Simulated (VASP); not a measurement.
# CaLa3P (Pm-3m) in VASP: single point with PBE

Aim: the single point of CaLa3P with PBE.

Everything below comes from runs of VASP 6.6.1. Logs are shortened: lines on timing, memory, paths and dates and some standing lists are left out, and cuts for length are marked.

## (1) The cell of the first run

It takes space group Pm-3m (No. 221, cubic). The conventional cell has a = 5.759 Å, b = 5.759 Å, c = 5.759 Å, α = 90.00°, β = 90.00°, γ = 90.00°. Ca (site symmetry m-3m) has 12 La at 4.07 Å and 8 P at 4.99 Å within 5.3 Å. Within 3.8 Å of La (site symmetry 4/mmm) lie 2 P at 2.88 Å. P (site symmetry m-3m) has 6 La at 2.88 Å within 3.8 Å.

## (2) Single point, PBE

Input file INCAR:

```
  PREC = Accurate
  ENCUT = 520
  EDIFF = 1E-7
  ISMEAR = 0
  SIGMA = 0.1
  LREAL = F
  LASPH = T
  NELM = 100
  ALGO = Normal
  ISIF = 2
  LWAVE = F
  LCHARG = F
  GGA = PE
  NBANDS = 32
```

Input file KPOINTS:

```
regular mesh
0
Gamma
  8 8 8
```

Input file POSCAR:

```
CaLa3P
1.0
    5.7592871009      0.0000000000      0.0000000000
    0.0000000000      5.7592871009      0.0000000000
    0.0000000000      0.0000000000      5.7592871009
Ca La P
1 3 1
Direct
    0.0000000000      0.0000000000      0.0000000000
    0.0000000000      0.5000000000      0.5000000000
    0.5000000000      0.0000000000      0.5000000000
    0.5000000000      0.5000000000      0.0000000000
    0.5000000000      0.5000000000      0.5000000000
```

Potentials or basis: VASP PAW PBE potentials, release 64 (Ca_sv, La, P).

Command:

```sh
$ cat potpaw_PBE.64/Ca_sv/POTCAR potpaw_PBE.64/La/POTCAR potpaw_PBE.64/P/POTCAR > POTCAR
$ mpirun -np 1 vasp_std > vasp.out
```

OUTCAR:

```text
PREC = Accurate
   ENCUT = 520
   EDIFF = 1E-7
   ISMEAR = 0
   LREAL = F
   LASPH = T
   NELM = 100
   ISIF = 2
   GGA = PE

 ion  position               nearest neighbor table
   1  0.000  0.000  0.000-
   2  0.000  0.500  0.500-   5 2.88   5 2.88
   3  0.500  0.000  0.500-   5 2.88   5 2.88
   4  0.500  0.500  0.000-   5 2.88   5 2.88
   5  0.500  0.500  0.500-   2 2.88   3 2.88   4 2.88   4 2.88   3 2.88   2 2.88

  LATTYP: Found a simple cubic cell.
 ALAT       =     5.7592871009

  Lattice vectors:

 A1 = (   5.7592871009,   0.0000000000,   0.0000000000)
 A2 = (   0.0000000000,   5.7592871009,   0.0000000000)
 A3 = (   0.0000000000,   0.0000000000,   5.7592871009)

Analysis of symmetry for initial positions (statically):
=====================================================================
 Subroutine PRICEL returns:
 Original cell was already a primitive cell.

 Routine SETGRP: Setting up the symmetry group for a
 simple cubic supercell.

 Subroutine GETGRP returns: Found 48 space group operations
 (whereof 48 operations were pure point group operations)
 out of a pool of 48 trial point group operations.

The static configuration has the point symmetry O_h .

Analysis of symmetry for dynamics (positions and initial velocities):
=====================================================================
 Subroutine PRICEL returns:
 Original cell was already a primitive cell.

 Routine SETGRP: Setting up the symmetry group for a
 simple cubic supercell.

 Subroutine GETGRP returns: Found 48 space group operations
 (whereof 48 operations were pure point group operations)
 out of a pool of 48 trial point group operations.

The dynamic configuration has the point symmetry O_h .

 Subroutine INISYM returns: Found 48 space group operations
 (whereof 48 operations are pure point group operations),
 and found     1 'primitive' translations

----------------------------------------------------------------------------------------

                                     Primitive cell

  volume of cell :     191.0320

  direct lattice vectors                    reciprocal lattice vectors
     5.759287101  0.000000000  0.000000000     0.173632601  0.000000000  0.000000000
[... 91 lines left out ...]
   NELM   =    100;   NELMIN=  2; NELMDL= -5     # of ELM steps
   EDIFF  = 0.1E-06   stopping-criterion for ELM
   LREAL  =      F    real-space projection
   EDIFFG = 0.1E-05   stopping-criterion for IOM
   NSW    =      0    number of steps for IOM
   IBRION =     -1    ionic relax: 0-MD 1-quasi-New 2-CG
   NFREE  =      0    steps in history (QN), initial steepest desc. (CG)
   ISIF   =      2    stress and relaxation
   ISYM   =      2    0-nonsym 1-usesym 2-fastsym
   POTIM  = 0.5000    time-step for ionic-motion
   TEBEG  =    0.0;   TEEND  =   0.0 temperature during run
   PSTRESS=    0.0 pullay stress
   NELECT =      48.0000    total number of electrons
   NUPDOWN=      -1.0000    fix difference up-down
   EMIN   =  10.00;   EMAX   =-10.00  energy-range for DOS
   EFERMI =   0.00;   METHOD = LEGACY
   ISMEAR =     0;   SIGMA  =   0.10  broadening in eV -4-tet -1-fermi 0-gaus
   EFERMI_NEDOS =   21; number of points for ismear=-14 and -15
   IALGO  =     38    algorithm
   IMIX   =      4    mixing-type and parameters
     AMIX     =   0.40;   BMIX     =  1.00
     AMIX_MAG =   1.60;   BMIX_MAG =  1.00
  volume/ion in A,a.u.               =      38.21       257.83
  Fermi-wavevector in a.u.,A,eV,Ry     =   1.033046  1.952175 14.519933  1.067185
  Thomas-Fermi vector in A             =   2.167274
   LORBIT       =      0    0 simple, 1 ext, 2 COOP (PROOUT), +10 PAW based schemes
   GGA     = PE    functional components
   LHFCALC =     F    Hartree Fock is set to
   AEXX    =    0.0000 exact exchange contribution
   IVDW    =     0    specifies the selected vdW correction
   LEPSILON=     F    determine dielectric tensor
   LRPA    =     F    only Hartree local field effects (RPA)
 non-spin polarized calculation
 Gauss-broadening in eV      SIGMA  =   0.10
  energy-cutoff  :      520.00
  volume of cell :      191.03
 maximum number of plane-waves:      5216
 NGX is ok and might be reduce to    48

 number of electron      47.9999996 magnetization

 Free energy of the ion-electron system (eV)
  ---------------------------------------------------
  ext. energy  EPLUGINS =         0.00000000
  ---------------------------------------------------
  free energy    TOTEN  =       -24.55990061 eV

  energy without entropy =      -24.51895777  energy(sigma->0) =      -24.53942919

 E-fermi :   5.3143     XC(G=0):  -8.7061

 val. band max:        5.3130751112   @ k =   0.5000   0.1250   0.0000
 cond. band min:       5.3202945543   @ k =   0.3750   0.3750   0.0000
 fundamental gap:      0.0072194431
 Fermi energy:         5.3143381305

 k-point     1 :       0.0000    0.0000    0.0000
  band No.  band energies     occupation
      1     -36.5171      2.00000
      2     -27.5918      2.00000
      3     -27.5143      2.00000
      4     -27.5143      2.00000
      5     -17.4985      2.00000
      6     -17.4985      2.00000
[... 829 lines left out ...]
     31       6.8464      0.00000
     32       6.9516      0.00000

 [... further k-points ...]

------------------------ aborting loop because EDIFF is reached ----------------------------------------

  FORCE on cell =-STRESS in cart. coord.  units (eV):
  Direction    XX          YY          ZZ          XY          YZ          ZX
  --------------------------------------------------------------------------------------
  -------------------------------------------------------------------------------------
  Total       -0.0513296     -0.0513296     -0.0513296     -0.0000000     -0.0000000      0.0000000
  in kB       -0.4304987     -0.4304987     -0.4304987     -0.0000000     -0.0000000      0.0000000
  external PRESSURE =      -0.4304987 kB  Pullay stress =       0.0000000 kB

 VOLUME and BASIS-vectors are now :
 -----------------------------------------------------------------------------
  energy-cutoff  :      520.00
  volume of cell :      191.03
      direct lattice vectors                 reciprocal lattice vectors
     5.759287101  0.000000000  0.000000000     0.173632601  0.000000000  0.000000000
     0.000000000  5.759287101  0.000000000     0.000000000  0.173632601  0.000000000
     0.000000000  0.000000000  5.759287101     0.000000000  0.000000000  0.173632601

 POSITION                                       TOTAL-FORCE (eV/Angst)
 -----------------------------------------------------------------------------------
      0.00000      0.00000      0.00000         0.000000      0.000000      0.000000
      0.00000      2.87964      2.87964         0.000000      0.000000      0.000000
      2.87964      0.00000      2.87964         0.000000      0.000000      0.000000
      2.87964      2.87964      0.00000         0.000000      0.000000      0.000000
      2.87964      2.87964      2.87964         0.000000      0.000000      0.000000
 -----------------------------------------------------------------------------------
    total drift:                                0.000000      0.000000     -0.000000

  FREE ENERGIE OF THE ION-ELECTRON SYSTEM (eV)
  ---------------------------------------------------
  free  energy   TOTEN  =       -24.5599006097 eV

  energy  without entropy=      -24.5189577698  energy(sigma->0) =      -24.53942919
```

OSZICAR:

```text
N       E                     dE             d eps       ncg     rms          rms(c)
DAV:   1     0.633934303023E+03    0.63393E+03   -0.17146E+04  2240   0.188E+03
DAV:   2     0.106765289566E+03   -0.52717E+03   -0.51405E+03  3264   0.383E+02
DAV:   3    -0.112531857777E+02   -0.11802E+03   -0.11526E+03  3616   0.219E+02
DAV:   4    -0.243574632029E+02   -0.13104E+02   -0.12475E+02  4192   0.768E+01
DAV:   5    -0.260842154313E+02   -0.17268E+01   -0.16859E+01  4416   0.281E+01    0.734E+00
DAV:   6    -0.244798759695E+02    0.16043E+01   -0.85364E+00  4320   0.148E+01    0.379E+00
DAV:   7    -0.245491068335E+02   -0.69231E-01   -0.16037E+00  4456   0.795E+00    0.200E+00
DAV:   8    -0.245658084172E+02   -0.16702E-01   -0.29603E-01  4240   0.340E+00    0.418E-01
DAV:   9    -0.245591047238E+02    0.67037E-02   -0.53113E-02  4224   0.141E+00    0.228E-01
DAV:  10    -0.245597962205E+02   -0.69150E-03   -0.70785E-03  4440   0.562E-01    0.893E-02
DAV:  11    -0.245598806254E+02   -0.84405E-04   -0.55935E-04  4416   0.190E-01    0.406E-02
DAV:  12    -0.245598997729E+02   -0.19148E-04   -0.82466E-05  4424   0.843E-02    0.185E-02
DAV:  13    -0.245599001986E+02   -0.42568E-06   -0.15936E-05  4416   0.322E-02    0.509E-03
DAV:  14    -0.245599003813E+02   -0.18274E-06   -0.36084E-06  3704   0.140E-02    0.197E-03
DAV:  15    -0.245599005985E+02   -0.21715E-06   -0.68387E-07  3112   0.687E-03    0.876E-04
DAV:  16    -0.245599006097E+02   -0.11221E-07   -0.83011E-08  2168   0.411E-03
   1 F= -.24559901E+02 E0= -.24539429E+02  d E =-.409428E-01
```

It took 7 min on 1 thread of Intel Xeon (Emerald Rapids), shared host; peak memory 0.48 GiB.

What came out:

```yaml
Free_energy: -24.5599 eV
Pressure: 0.0 GPa
Band_gap_on_the_k_mesh: zero (bands 24 and 25 overlap by 1.18 eV)
```

Levels at points of the mesh, in eV from the Fermi level:
```csv
k point,band 21,band 22,band 23,band 24,band 25,band 26
"(0.00, 0.00, 0.00)",-1.18,-0.81,-0.81,-0.71,-0.71,-0.71
"(0.50, 0.00, 0.00)",-1.56,-1.40,-0.33,0.02,0.02,0.11
"(0.50, 0.50, 0.00)",-1.08,-0.41,-0.41,0.02,0.47,0.49
"(0.50, 0.50, 0.50)",-1.67,0.28,0.28,0.28,0.81,0.81
```

Caveat: spin-orbit coupling is left out, which moves the levels of the heavy elements.
